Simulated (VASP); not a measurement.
# In (I4/mmm) in VASP: single point with PBEsol

Aim: the single point of In with PBEsol.

Program: VASP 6.6.1. These are calculated values, not measurements. Logs are shortened: lines on timing, memory, paths and dates and some standing lists are left out, and cuts for length are marked.

## (1) The cell of the first run

Symmetry: I4/mmm, No. 139, tetragonal system. Conventional cell: a = 3.262 Å, b = 3.262 Å, c = 4.800 Å, α = 90.00°, β = 90.00°, γ = 90.00°. Within 4.3 Å of In (site symmetry 4/mmm) lie 12 In at 3.26 to 3.33 Å.

## (2) Single point, PBEsol

File INCAR:

```
SYSTEM = In
PREC     = Accurate       ! precision mode
ENCUT    = 500            ! plane-wave cutoff, eV
EDIFF    = 1E-6           ! SCF threshold, eV
ISMEAR   = -1             ! smearing method
SIGMA    = 0.05           ! smearing width, eV
LREAL    = .False.        ! projectors in reciprocal space
LASPH    = .True.         ! aspherical terms in the spheres
NELM     = 120            ! most SCF steps
ALGO     = Normal         ! electronic algorithm
ISIF     = 2              ! what is computed and relaxed
LWAVE    = .False.        ! write WAVECAR
LCHARG   = .False.        ! write CHGCAR
GGA      = PS             ! functional
NBANDS   = 12             ! bands
GGA_COMPAT= .False.
```

File KPOINTS:

```
regular mesh
0
Gamma
  11 11 11
  0 0 0
```

File POSCAR:

```
In
1.0
   -1.6308764752      1.6308764752      2.3999718382
    1.6308764752     -1.6308764752      2.3999718382
    1.6308764752      1.6308764752     -2.3999718382
In
1
Direct
    0.0000000000      0.0000000000      0.0000000000
```

Potentials or basis: VASP PAW PBE potentials, release 64 (In_d).

Launch:

```console
> cat potpaw_PBE.64/In_d/POTCAR > POTCAR
> mpirun -np 1 vasp_std > vasp.out
```

OUTCAR:

```text
SYSTEM = In
   PREC = Accurate
   ENCUT = 500
   EDIFF = 1E-6
   ISMEAR = -1
   LREAL = .False.
   LASPH = .True.
   NELM = 120
   ISIF = 2
   GGA = PS

 ion  position               nearest neighbor table
   1  0.000  0.000  0.000-

  LATTYP: Found a body centered tetragonal cell.
 ALAT       =     3.2617529504
 C/A-ratio  =     1.4715840683

  Lattice vectors:

 A1 = (  -1.6308764752,   1.6308764752,   2.3999718382)
 A2 = (   1.6308764752,  -1.6308764752,   2.3999718382)
 A3 = (   1.6308764752,   1.6308764752,  -2.3999718382)

Analysis of symmetry for initial positions (statically):
=====================================================================
 Subroutine PRICEL returns:
 Original cell was already a primitive cell.

 Routine SETGRP: Setting up the symmetry group for a
 body centered tetragonal supercell.

 Subroutine GETGRP returns: Found 16 space group operations
 (whereof 16 operations were pure point group operations)
 out of a pool of 16 trial point group operations.

The static configuration has the point symmetry D_4h.

Analysis of symmetry for dynamics (positions and initial velocities):
=====================================================================
 Subroutine PRICEL returns:
 Original cell was already a primitive cell.

 Routine SETGRP: Setting up the symmetry group for a
 body centered tetragonal supercell.

 Subroutine GETGRP returns: Found 16 space group operations
 (whereof 16 operations were pure point group operations)
 out of a pool of 16 trial point group operations.

The dynamic configuration has the point symmetry D_4h.

 Subroutine INISYM returns: Found 16 space group operations
 (whereof 16 operations are pure point group operations),
 and found     1 'primitive' translations

----------------------------------------------------------------------------------------

                                     Primitive cell

  volume of cell :      25.5334

  direct lattice vectors                    reciprocal lattice vectors
    -1.630876475  1.630876475  2.399971838     0.000000000  0.306583612  0.208335778
     1.630876475 -1.630876475  2.399971838     0.306583612  0.000000000  0.208335778
     1.630876475  1.630876475 -2.399971838     0.306583612  0.306583612  0.000000000

  length of vectors
     3.328570411  3.328570411  3.328570411     0.370671428  0.370671428  0.433574702

  position of ions in fractional coordinates (direct lattice)
     0.000000000  0.000000000  0.000000000

  ion indices of the primitive-cell ions
   primitive index   ion index
                 1           1

----------------------------------------------------------------------------------------

 KPOINTS: regular mesh

Automatic generation of k-mesh.
 Grid dimensions read from file:
 generate k-points for:   11   11   11

 Generating k-lattice:

  Cartesian coordinates                     Fractional coordinates (reciprocal lattice)
     0.000000000  0.027871237  0.018939616     0.090909091  0.000000000  0.000000000
     0.027871237  0.000000000  0.018939616     0.000000000  0.090909091  0.000000000
     0.027871237  0.027871237  0.000000000     0.000000000  0.000000000  0.090909091

  Length of vectors
     0.033697403  0.033697403  0.039415882

  Shift w.r.t. Gamma in fractional coordinates (k-lattice)
     0.000000000  0.000000000  0.000000000

 Subroutine IBZKPT returns following result:
 ===========================================

 Found    126 irreducible k-points:

 Following reciprocal coordinates:
            Coordinates               Weight
  0.000000  0.000000  0.000000      1.000000
  0.090909  0.000000  0.000000      8.000000
  0.181818  0.000000  0.000000      8.000000
  0.272727 -0.000000  0.000000      8.000000
  0.363636 -0.000000  0.000000      8.000000
  0.454545  0.000000  0.000000      8.000000
[... 16 lines left out ...]
 -0.272727  0.181818 -0.000000     16.000000
 -0.181818  0.181818  0.000000      4.000000
 [... further k-points ...]
   k-points           NKPTS =    126   k-points in BZ     NKDIM =    126   number of bands    NBANDS=     12
   number of dos      NEDOS =    301   number of ions     NIONS =      1
   total plane-waves  NPLWV =  13824
   dimension x,y,z NGX =    24 NGY =   24 NGZ =   24
   dimension x,y,z NGXF=    48 NGYF=   48 NGZF=   48
   ions per type =               1
   NGX,Y,Z   is equivalent  to a cutoff of  11.99, 11.99, 11.99 a.u.
   NGXF,Y,Z  is equivalent  to a cutoff of  23.97, 23.97, 23.97 a.u.
 SYSTEM =  In
   PREC   = accura    normal or accurate (medium, high low for compatibility)
   ISTART =      0    job   : 0-new  1-cont  2-samecut
   ICHARG =      2    charge: 1-file 2-atom 10-const
   ISPIN  =      1    spin polarized calculation?
   LNONCOLLINEAR =      F non collinear calculations
   LSORBIT =      F    spin-orbit coupling
   LASPH  =      T    aspherical Exc in radial PAW
   ENCUT  =  500.0 eV  36.75 Ry    6.06 a.u.   6.07  6.07  6.07*2*pi/ulx,y,z
   NELM   =    120;   NELMIN=  2; NELMDL= -5     # of ELM steps
   EDIFF  = 0.1E-05   stopping-criterion for ELM
   LREAL  =      F    real-space projection
   EDIFFG = 0.1E-04   stopping-criterion for IOM
   NSW    =      0    number of steps for IOM
   IBRION =     -1    ionic relax: 0-MD 1-quasi-New 2-CG
   NFREE  =      0    steps in history (QN), initial steepest desc. (CG)
   ISIF   =      2    stress and relaxation
   ISYM   =      2    0-nonsym 1-usesym 2-fastsym
   POTIM  = 0.5000    time-step for ionic-motion
   TEBEG  =    0.0;   TEEND  =   0.0 temperature during run
   PSTRESS=    0.0 pullay stress
   NELECT =      13.0000    total number of electrons
   NUPDOWN=      -1.0000    fix difference up-down
   EMIN   =  10.00;   EMAX   =-10.00  energy-range for DOS
   EFERMI =   0.00;   METHOD = LEGACY
   ISMEAR =    -1;   SIGMA  =   0.05  broadening in eV -4-tet -1-fermi 0-gaus
   EFERMI_NEDOS =   21; number of points for ismear=-14 and -15
   IALGO  =     38    algorithm
   IMIX   =      4    mixing-type and parameters
     AMIX     =   0.40;   BMIX     =  1.00
     AMIX_MAG =   1.60;   BMIX_MAG =  1.00
  volume/ion in A,a.u.               =      25.53       172.31
  Fermi-wavevector in a.u.,A,eV,Ry     =   1.307234  2.470313 23.250446  1.708860
  Thomas-Fermi vector in A             =   2.437982
   LORBIT       =      0    0 simple, 1 ext, 2 COOP (PROOUT), +10 PAW based schemes
   GGA     = PS    functional components
   LHFCALC =     F    Hartree Fock is set to
   AEXX    =    0.0000 exact exchange contribution
   IVDW    =     0    specifies the selected vdW correction
   LEPSILON=     F    determine dielectric tensor
   LRPA    =     F    only Hartree local field effects (RPA)
 non-spin polarized calculation
  energy-cutoff  :      500.00
  volume of cell :       25.53
 maximum number of plane-waves:       661
   NGX = 13   NGY = 13   NGZ = 13

 number of electron      13.0000009 magnetization

 Free energy of the ion-electron system (eV)
  ---------------------------------------------------
  ext. energy  EPLUGINS =         0.00000000
  ---------------------------------------------------
  free energy    TOTEN  =        -2.98576969 eV

  energy without entropy =       -2.98140696  energy(sigma->0) =       -2.98358832

 E-fermi :   7.6416     XC(G=0): -10.5222

 val. band max:        7.6311150829   @ k =  -0.1818   0.3636   0.0909
 cond. band min:       7.6606015489   @ k =   0.2727   0.1818   0.0909
 fundamental gap:      0.0294864660
 Fermi energy:         7.6416105631

 k-point     1 :       0.0000    0.0000    0.0000
  band No.  band energies     occupation
      1      -6.9767      2.00000
      2      -6.9177      2.00000
      3      -6.9177      2.00000
      4      -6.7828      2.00000
      5      -6.7226      2.00000
      6      -2.1015      2.00000
      7      18.3771      0.00000
      8      18.3771      0.00000
      9      18.4810      0.00000
     10      19.2279      0.00000
     11      21.8062      0.00000
     12      21.8637      0.00000

 k-point     2 :       0.0909    0.0000    0.0000
  band No.  band energies     occupation
      1      -6.9663      2.00000
      2      -6.9159      2.00000
      3      -6.9035      2.00000
      4      -6.7819      2.00000
      5      -6.7263      2.00000
      6      -1.9168      2.00000
      7      16.3108      0.00000
      8      18.0653      0.00000
      9      18.1126      0.00000
     10      19.0664      0.00000
     11      22.3804      0.00000
     12      22.4050      0.00000

 k-point     3 :       0.1818    0.0000    0.0000
  band No.  band energies     occupation
      1      -6.9591      2.00000
      2      -6.9106      2.00000
      3      -6.8758      2.00000
      4      -6.7621      2.00000
      5      -6.7250      2.00000
      6      -1.3557      2.00000
      7      13.1301      0.00000
      8      17.3267      0.00000
      9      17.5994      0.00000
     10      18.9956      0.00000
     11      21.8136      0.00000
     12      23.1578      0.00000
[... 286 lines left out ...]
 k-point    23 :      -0.2727    0.1818   -0.0000
  band No.  band energies     occupation
      1      -7.0133      2.00000
      2      -6.8651      2.00000
      3      -6.8040      2.00000
      4      -6.7813      2.00000
      5      -6.6783      2.00000
      6      -0.3769      2.00000
      7      12.4723      0.00000
      8      14.3198      0.00000
      9      15.4508      0.00000
     10      17.1813      0.00000
     11      18.2667      0.00000
     12      24.8021      0.00000

 k-point    24 :      -0.1818    0.1818    0.0000
  band No.  band energies     occupation
      1      -6.9909      2.00000
      2      -6.8505      2.00000
      3      -6.8220      2.00000
      4      -6.8210      2.00000
      5      -6.7170      2.00000
      6      -1.0831      2.00000
      7      15.0306      0.00000
      8      15.1613      0.00000
      9      15.9411      0.00000
     10      17.0952      0.00000
     11      18.9264      0.00000
     12      25.2438      0.00000

 [... further k-points ...]

------------------------ aborting loop because EDIFF is reached ----------------------------------------

  FORCE on cell =-STRESS in cart. coord.  units (eV):
  Direction    XX          YY          ZZ          XY          YZ          ZX
  --------------------------------------------------------------------------------------
  -------------------------------------------------------------------------------------
  Total       -0.0007138     -0.0007138     -0.0062453      0.0000000     -0.0000000      0.0000000
  in kB       -0.0447894     -0.0447894     -0.3918801      0.0000000     -0.0000000      0.0000000
  external PRESSURE =      -0.1604863 kB  Pullay stress =       0.0000000 kB

 VOLUME and BASIS-vectors are now :
 -----------------------------------------------------------------------------
  energy-cutoff  :      500.00
  volume of cell :       25.53
      direct lattice vectors                 reciprocal lattice vectors
    -1.630876475  1.630876475  2.399971838     0.000000000  0.306583612  0.208335778
     1.630876475 -1.630876475  2.399971838     0.306583612  0.000000000  0.208335778
     1.630876475  1.630876475 -2.399971838     0.306583612  0.306583612  0.000000000

 POSITION                                       TOTAL-FORCE (eV/Angst)
 -----------------------------------------------------------------------------------
      0.00000      0.00000      0.00000        -0.000000      0.000000      0.000000
 -----------------------------------------------------------------------------------
    total drift:                                0.000000      0.000000      0.000000

  FREE ENERGIE OF THE ION-ELECTRON SYSTEM (eV)
  ---------------------------------------------------
  free  energy   TOTEN  =        -2.9857696883 eV

  energy  without entropy=       -2.9814069554  energy(sigma->0) =       -2.98358832
```

It took 12 s on 1 thread of Intel Xeon 8481C, shared host; peak memory 0.16 GiB.

Results:

```yaml
Free_energy: -2.9858 eV
Pressure: 0.0 GPa
Band_gap_on_the_k_mesh: zero (an odd number of electrons rules out a gap without spin polarisation)
```

Caveat: the PAW data sets were made with another functional, which shifts forces and pressure a little; spin-orbit coupling is left out, which moves the levels of the heavy elements.

The gap in the log of VASP goes by the Fermi energy; the results here count the filled bands.